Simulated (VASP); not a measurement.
# TeH2NF5 (P1) in VASP: single point with PBE

Aim: the single point of TeH2NF5 with PBE.

Program: VASP 6.6.1. These are calculated values, not measurements. Logs are shortened: lines on timing, memory, paths and dates and some standing lists are left out, and cuts for length are marked.

**1. The cell of the first run**

The typed cell holds 18 atoms: a = 5.165 Å, b = 9.087 Å, c = 5.337 Å, α = 91.22°, β = 114.16°, γ = 92.27°.

**2. Single point, PBE (equal xy, yz and zx shear strains of -4 %, then relaxed in part)**

The input, INCAR:

```
SYSTEM = TeH2NF5
PREC = Accurate
ENCUT = 520
EDIFF = 1E-6
ISMEAR = -1
SIGMA = 0.02
LREAL = Auto
LASPH = .True.
NELM = 100
ALGO = Normal
ISIF = 2
LWAVE = .False.
LCHARG = .True.
GGA = PE
LELF = .True.
LVHAR = .True.
NBANDS = 63
```

The input, KPOINTS:

```
Automatic mesh
0
Gamma
  5 3 5
  0 0 0
```

The input, POSCAR:

```
TeH2NF5
1.0
    5.1630000000     -0.1032600000     -0.1032600000
   -0.1816600000      9.0830000000     -0.1816600000
   -2.0875764286     -0.0576195746      4.9109355864
Te H N F
2 4 2 10
Direct
    0.4827474042      0.8504263424      0.7353071381
    0.5193457396      0.3472759835      0.2672638121
    0.0303390537      0.7029653327      0.4859448198
    0.9636006749      0.2171263975      0.5027743445
    0.1980455643      0.7280087664      0.2813477099
    0.7952861503      0.2335499995      0.7087806968
    0.2241432315      0.6991071616      0.4752113165
    0.7689232502      0.2053016524      0.5118851525
    0.7195747463      0.7077248471      0.9541505242
    0.2693557908      0.1962331319      0.0367771633
    0.7080430155      0.8595182491      0.5322150962
    0.2964165488      0.3501963554      0.4733584174
    0.7422436796      0.9888444246      0.9885869597
    0.2693839404      0.4758241273      0.0250519569
    0.2815848332      0.8428468195      0.9627631056
    0.7199468037      0.3471911339      0.0392837325
    0.2834652680      0.0159401395      0.5591808025
    0.7275543049      0.5211191355      0.4601172515
```

Potentials or basis: VASP PAW PBE potentials, release 64 (Te, H, N, F).

Command:

```
> cat potpaw_PBE.64/Te/POTCAR potpaw_PBE.64/H/POTCAR potpaw_PBE.64/N/POTCAR potpaw_PBE.64/F/POTCAR > POTCAR
> mpirun -np 1 vasp_std > vasp.out
```

OUTCAR:

```text
SYSTEM = TeH2NF5
   PREC = Accurate
   ENCUT = 520
   EDIFF = 1E-6
   ISMEAR = -1
   LREAL = Auto
   LASPH = .True.
   NELM = 100
   ISIF = 2
   GGA = PE

 ion  position               nearest neighbor table
   1  0.483  0.850  0.735-  13 1.88   9 1.89  11 1.89  15 1.89  17 1.90   7 1.96
   2  0.519  0.347  0.267-  14 1.88  10 1.88  12 1.89  16 1.89  18 1.90   8 1.96
   3  0.030  0.703  0.486-   7 1.03
   4  0.964  0.217  0.503-   8 1.03
   5  0.198  0.728  0.281-   7 1.03
   6  0.795  0.234  0.709-   8 1.03
   7  0.224  0.699  0.475-   3 1.03   5 1.03   1 1.96
   8  0.769  0.205  0.512-   4 1.03   6 1.03   2 1.96
   9  0.720  0.708  0.954-   1 1.89
  10  0.269  0.196  0.037-   2 1.88
  11  0.708  0.860  0.532-   1 1.89
  12  0.296  0.350  0.473-   2 1.89
  13  0.742  0.989  0.989-   1 1.88
  14  0.269  0.476  0.025-   2 1.88
  15  0.282  0.843  0.963-   1 1.89
  16  0.720  0.347  0.039-   2 1.89
  17  0.283  0.016  0.559-   1 1.90
  18  0.728  0.521  0.460-   2 1.90

  LATTYP: Found a triclinic cell.
 ALAT       =     5.3365329283
 B/A-ratio  =     3.7323097094
 C/A-ratio  =     1.0698806456
 COS(alpha) =     0.0062264756
 COS(beta)  =     0.5644901608
 COS(gamma) =     0.7383467682

  Lattice vectors:

 A1 = (   2.0875764286,   0.0576195746,  -4.9109355864)
 A2 = (  14.6828128572,  -9.1742808508,  -9.8467311728)
 A3 = (  -3.0754235714,   0.1608795746,  -4.8076755864)

Analysis of symmetry for initial positions (statically):
=====================================================================
 Subroutine PRICEL returns:
 Original cell was already a primitive cell.

 Routine SETGRP: Setting up the symmetry group for a
 triclinic supercell.

 Subroutine GETGRP returns: Found  1 space group operations
 (whereof  1 operations were pure point group operations)
 out of a pool of  2 trial point group operations.

The static configuration has the point symmetry C_1 .

Analysis of symmetry for dynamics (positions and initial velocities):
=====================================================================
 Subroutine PRICEL returns:
 Original cell was already a primitive cell.

 Routine SETGRP: Setting up the symmetry group for a
 triclinic supercell.

 Subroutine GETGRP returns: Found  1 space group operations
 (whereof  1 operations were pure point group operations)
 out of a pool of  2 trial point group operations.

The dynamic configuration has the point symmetry C_1 .

 Subroutine INISYM returns: Found  1 space group operations
 (whereof  1 operations are pure point group operations),
 and found     1 'primitive' translations

----------------------------------------------------------------------------------------

                                     Primitive cell

  volume of cell :     228.1566

  direct lattice vectors                    reciprocal lattice vectors
     5.163000000 -0.103260000 -0.103260000     0.195460349  0.005572269  0.083153094
    -0.181660000  9.083000000 -0.181660000     0.002248688  0.110185731  0.002248688
    -2.087576429 -0.057619575  4.910935586     0.004193037  0.004193037  0.205458790

  length of vectors
     5.165064787  9.086632474  5.336532928     0.212485847  0.110231613  0.205544345

  position of ions in fractional coordinates (direct lattice)
     0.482747404  0.850426342  0.735307138
     0.519345740  0.347275983  0.267263812
     0.030339054  0.702965333  0.485944820
     0.963600675  0.217126398  0.502774344
     0.198045564  0.728008766  0.281347710
     0.795286150  0.233549999  0.708780697
[... 10 lines left out ...]
     0.283465268  0.015940140  0.559180803
     0.727554305  0.521119136  0.460117252

  ion indices of the primitive-cell ions
   primitive index   ion index
                 1           1
                 2           2
                 3           3
                 4           4
                 5           5
                 6           6
[... 10 lines left out ...]
                17          17
                18          18

----------------------------------------------------------------------------------------

 KPOINTS: Automatic mesh

Automatic generation of k-mesh.
 Grid dimensions read from file:
 generate k-points for:    5    3    5

 Generating k-lattice:

  Cartesian coordinates                     Fractional coordinates (reciprocal lattice)
     0.039092070  0.001114454  0.016630619     0.200000000 -0.000000000  0.000000000
     0.000749563  0.036728577  0.000749563     0.000000000  0.333333333  0.000000000
     0.000838607  0.000838607  0.041091758     0.000000000  0.000000000  0.200000000

  Length of vectors
     0.042497169  0.036743871  0.041108869

  Shift w.r.t. Gamma in fractional coordinates (k-lattice)
     0.000000000  0.000000000  0.000000000

 Subroutine IBZKPT returns following result:
 ===========================================

 Found     38 irreducible k-points:

 Following reciprocal coordinates:
            Coordinates               Weight
  0.000000  0.000000  0.000000      1.000000
  0.200000 -0.000000  0.000000      2.000000
  0.400000  0.000000  0.000000      2.000000
 -0.000000  0.333333 -0.000000      2.000000
  0.200000  0.333333 -0.000000      2.000000
  0.400000  0.333333 -0.000000      2.000000
[... 16 lines left out ...]
 -0.200000 -0.333333  0.200000      2.000000
  0.000000  0.000000  0.400000      2.000000
 [... further k-points ...]
   k-points           NKPTS =     38   k-points in BZ     NKDIM =     38   number of bands    NBANDS=     63
   number of dos      NEDOS =    301   number of ions     NIONS =     18
   total plane-waves  NPLWV = 112000
   dimension x,y,z NGX =    40 NGY =   70 NGZ =   40
   dimension x,y,z NGXF=    80 NGYF=  140 NGZF=   80
   ions per type =               2   4   2  10
   NGX,Y,Z   is equivalent  to a cutoff of  12.87, 12.81, 12.46 a.u.
   NGXF,Y,Z  is equivalent  to a cutoff of  25.75, 25.61, 24.92 a.u.
 SYSTEM =  TeH2NF5
   PREC   = accura    normal or accurate (medium, high low for compatibility)
   ISTART =      0    job   : 0-new  1-cont  2-samecut
   ICHARG =      2    charge: 1-file 2-atom 10-const
   ISPIN  =      1    spin polarized calculation?
   LNONCOLLINEAR =      F non collinear calculations
   LSORBIT =      F    spin-orbit coupling
   LASPH  =      T    aspherical Exc in radial PAW
   ENCUT  =  520.0 eV  38.22 Ry    6.18 a.u.   9.60 16.90  9.92*2*pi/ulx,y,z
   NELM   =    100;   NELMIN=  2; NELMDL= -5     # of ELM steps
   EDIFF  = 0.1E-05   stopping-criterion for ELM
   LREAL  =      T    real-space projection
   EDIFFG = 0.1E-04   stopping-criterion for IOM
   NSW    =      0    number of steps for IOM
   IBRION =     -1    ionic relax: 0-MD 1-quasi-New 2-CG
   NFREE  =      0    steps in history (QN), initial steepest desc. (CG)
   ISIF   =      2    stress and relaxation
   ISYM   =      2    0-nonsym 1-usesym 2-fastsym
   POTIM  = 0.5000    time-step for ionic-motion
   TEBEG  =    0.0;   TEEND  =   0.0 temperature during run
   PSTRESS=    0.0 pullay stress
   NELECT =      96.0000    total number of electrons
   NUPDOWN=      -1.0000    fix difference up-down
   EMIN   =  10.00;   EMAX   =-10.00  energy-range for DOS
   EFERMI =   0.00;   METHOD = LEGACY
   ISMEAR =    -1;   SIGMA  =   0.02  broadening in eV -4-tet -1-fermi 0-gaus
   EFERMI_NEDOS =   21; number of points for ismear=-14 and -15
   IALGO  =     38    algorithm
   IMIX   =      4    mixing-type and parameters
     AMIX     =   0.40;   BMIX     =  1.00
     AMIX_MAG =   1.60;   BMIX_MAG =  1.00
  volume/ion in A,a.u.               =      12.68        85.54
  Fermi-wavevector in a.u.,A,eV,Ry     =   1.226745  2.318212 20.475448  1.504903
  Thomas-Fermi vector in A             =   2.361734
   LORBIT       =      0    0 simple, 1 ext, 2 COOP (PROOUT), +10 PAW based schemes
   GGA     = PE    functional components
   LHFCALC =     F    Hartree Fock is set to
   AEXX    =    0.0000 exact exchange contribution
   IVDW    =     0    specifies the selected vdW correction
   LEPSILON=     F    determine dielectric tensor
   LRPA    =     F    only Hartree local field effects (RPA)
 non-spin polarized calculation
  energy-cutoff  :      520.00
  volume of cell :      228.16
 maximum number of plane-waves:      6176
   NGX = 19   NGY = 33   NGZ = 19

 number of electron      95.9999962 magnetization

 Free energy of the ion-electron system (eV)
  ---------------------------------------------------
  ext. energy  EPLUGINS =         0.00000000
  ---------------------------------------------------
  free energy    TOTEN  =       -79.35471470 eV

  energy without entropy =      -79.35471470  energy(sigma->0) =      -79.35471470

 E-fermi :  -0.4175     XC(G=0):  -8.5161

 val. band max:       -0.8622873454   @ k =  -0.4000  -0.0000   0.4000
 cond. band min:       1.7406034407   @ k =   0.0000   0.0000   0.0000
 fundamental gap:      2.6028907861
 Fermi energy:        -0.4175466283

 k-point     1 :       0.0000    0.0000    0.0000
  band No.  band energies     occupation
      1     -24.4196      2.00000
      2     -24.3167      2.00000
      3     -23.3208      2.00000
      4     -23.2322      2.00000
      5     -23.2175      2.00000
      6     -23.1085      2.00000
[... 52 lines left out ...]
     59      10.3915      0.00000
     60      10.4860      0.00000

 k-point     2 :       0.2000   -0.0000    0.0000
  band No.  band energies     occupation
      1     -24.3989      2.00000
      2     -24.2983      2.00000
      3     -23.3425      2.00000
      4     -23.2498      2.00000
      5     -23.2190      2.00000
      6     -23.1103      2.00000
[... 52 lines left out ...]
     59      10.2959      0.00000
     60      10.3515      0.00000

 k-point     3 :       0.4000    0.0000    0.0000
  band No.  band energies     occupation
      1     -24.3631      2.00000
      2     -24.2668      2.00000
      3     -23.3806      2.00000
      4     -23.2873      2.00000
      5     -23.2159      2.00000
      6     -23.1096      2.00000
[... 1312 lines left out ...]
     59      10.1031      0.00000
     60      10.2068      0.00000

 k-point    24 :       0.0000    0.0000    0.4000
  band No.  band energies     occupation
      1     -24.3703      2.00000
      2     -24.2828      2.00000
      3     -23.3787      2.00000
      4     -23.2797      2.00000
      5     -23.2128      2.00000
      6     -23.1154      2.00000
[... 52 lines left out ...]
     59       9.9084      0.00000
     60      10.0813      0.00000

 [... further k-points ...]

 [bands above 60 left out]

------------------------ aborting loop because EDIFF is reached ----------------------------------------

  FORCE on cell =-STRESS in cart. coord.  units (eV):
  Direction    XX          YY          ZZ          XY          YZ          ZX
  --------------------------------------------------------------------------------------
  -------------------------------------------------------------------------------------
  Total        2.4747024      1.7438270      2.2147212      0.2507949      0.1106249      0.4020771
  in kB       17.3780324     12.2456267     15.5523737      1.7611499      0.7768383      2.8234946
  external PRESSURE =      15.0586776 kB  Pullay stress =       0.0000000 kB

 VOLUME and BASIS-vectors are now :
 -----------------------------------------------------------------------------
  energy-cutoff  :      520.00
  volume of cell :      228.16
      direct lattice vectors                 reciprocal lattice vectors
     5.163000000 -0.103260000 -0.103260000     0.195460349  0.005572269  0.083153094
    -0.181660000  9.083000000 -0.181660000     0.002248688  0.110185731  0.002248688
    -2.087576429 -0.057619575  4.910935586     0.004193037  0.004193037  0.205458790

 POSITION                                       TOTAL-FORCE (eV/Angst)
 -----------------------------------------------------------------------------------
      0.80293      7.63221      3.40671        -0.047698     -0.041748     -0.042589
      2.06036      3.08528      1.19580         0.036582     -0.036440      0.047754
     -0.98551      6.35390      2.25561        -0.008170     -0.016791      0.017400
      3.88605      1.84369      2.33015         0.011961     -0.008229     -0.016778
      0.30292      6.57584      1.22898         0.021594     -0.000818     -0.007644
      2.58400      1.99837      3.35623        -0.020460     -0.003574      0.008168
[... 10 lines left out ...]
      0.29330      0.08329      2.71393        -0.010466      0.044882     -0.015834
      2.70117      4.63169      2.08981         0.012726      0.038714      0.006133
 -----------------------------------------------------------------------------------
    total drift:                                0.000983     -0.002306     -0.003745

  FREE ENERGIE OF THE ION-ELECTRON SYSTEM (eV)
  ---------------------------------------------------
  free  energy   TOTEN  =       -79.3547146959 eV

  energy  without entropy=      -79.3547146959  energy(sigma->0) =      -79.35471470
```

It took 21 min on 1 thread of Intel Xeon 6975P-C, shared host; peak memory 0.53 GiB.

What came out:

| Property | Result |
| --- | --- |
| Free energy | -79.3547 eV |
| Pressure | 1.5 GPa |
| Largest force | 0.076 eV/Å |
| Band gap on the k mesh | 2.60 eV (least direct gap 2.72 eV) |

Forces on the atoms (eV/Å):
```
Te  -0.048 -0.042 -0.043
Te   0.037 -0.036  0.048
H   -0.008 -0.017  0.017
H    0.012 -0.008 -0.017
H    0.022 -0.001 -0.008
H   -0.020 -0.004  0.008
N   -0.021  0.011 -0.025
N    0.017  0.003  0.023
F    0.015 -0.023  0.030
F   -0.022 -0.026 -0.027
F    0.044 -0.001 -0.020
F   -0.032  0.002  0.015
F    0.022  0.036  0.038
F   -0.022  0.031 -0.032
F   -0.022 -0.008  0.029
F    0.025 -0.001 -0.027
F   -0.010  0.045 -0.016
F    0.013  0.039  0.006
```

Stress tensor (GPa, compression positive):
```
1.74 0.18 0.28
0.18 1.22 0.08
0.28 0.08 1.56
```

Caveat: the cell differs from its parent crystal (equal xy, yz and zx shear strains of -4 %, then relaxed in part); spin-orbit coupling is left out, which moves the levels of the heavy elements. A k mesh can miss the band edges.
